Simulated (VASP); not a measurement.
Wanted: the native input for a VASP 6.6.1 run.

```yaml
Task: single point
Functional: PBE
Dispersion: D3(BJ)
Potentials_or_basis: VASP PAW PBE potentials, release 64 (Al, N)
Cutoff: 520 eV
k_mesh: 9 × 9 × 1
Occupations: gaussian, width 0.02 eV
Spin: no spin polarisation
Dipole_correction: yes
Further_INCAR_settings: ALGO = Normal; EDIFF = 1e-06; NBANDS = 11; NELMDL = -8
```

The structure of AlN lies in POSCAR:

```
AlN
1.0
    3.0770000000      0.0000000000      0.0000000000
   -1.5385000000      2.6647601674      0.0000000000
    0.0000000000      0.0000000000     28.0000000000
Al N
1 1
Direct
    0.3333333333      0.6666666667      0.5000000000
    0.6666666667      0.3333333333      0.5000000000
```

One way to write it, as run:

INCAR

```
SYSTEM = AlN
ALGO     = Normal         ! electronic algorithm
DIPOL    = 0.5 0.5 0.500
EDIFF    = 1E-6           ! SCF threshold, eV
ENCUT    = 520            ! plane-wave cutoff, eV
GGA      = PE             ! functional
GGA_COMPAT= .FALSE.      
IDIPOL   = 3            
ISIF     = 2              ! what is computed and relaxed
ISMEAR   = 0              ! smearing method
IVDW     = 12             ! dispersion correction
LASPH    = .TRUE.         ! aspherical terms in the spheres
LCHARG   = .FALSE.        ! write CHGCAR
LDIPOL   = .TRUE.       
LREAL    = .FALSE.        ! projectors in reciprocal space
LWAVE    = .FALSE.        ! write WAVECAR
NBANDS   = 11             ! bands
NELM     = 120            ! most SCF steps
NELMDL   = -8           
PREC     = Accurate       ! precision mode
SIGMA    = 0.02           ! smearing width, eV
```

KPOINTS

```
k-points
0
G
  9 9 1
  0 0 0
```

Potentials or basis: VASP PAW PBE potentials, release 64 (Al, N).

Launch:

```sh
$ cat potpaw_PBE.64/Al/POTCAR potpaw_PBE.64/N/POTCAR > POTCAR
$ mpirun -np 1 vasp_std > vasp.out
```

It gave:

| Property | Result |
| --- | --- |
| Band gap on the k mesh | 3.04 eV (least direct gap 3.70 eV) |
| Dispersion energy per atom | -0.095 eV |

It took 110 s on 1 thread of Intel Xeon 8259CL, on a shared host, peak memory 0.34 GiB.
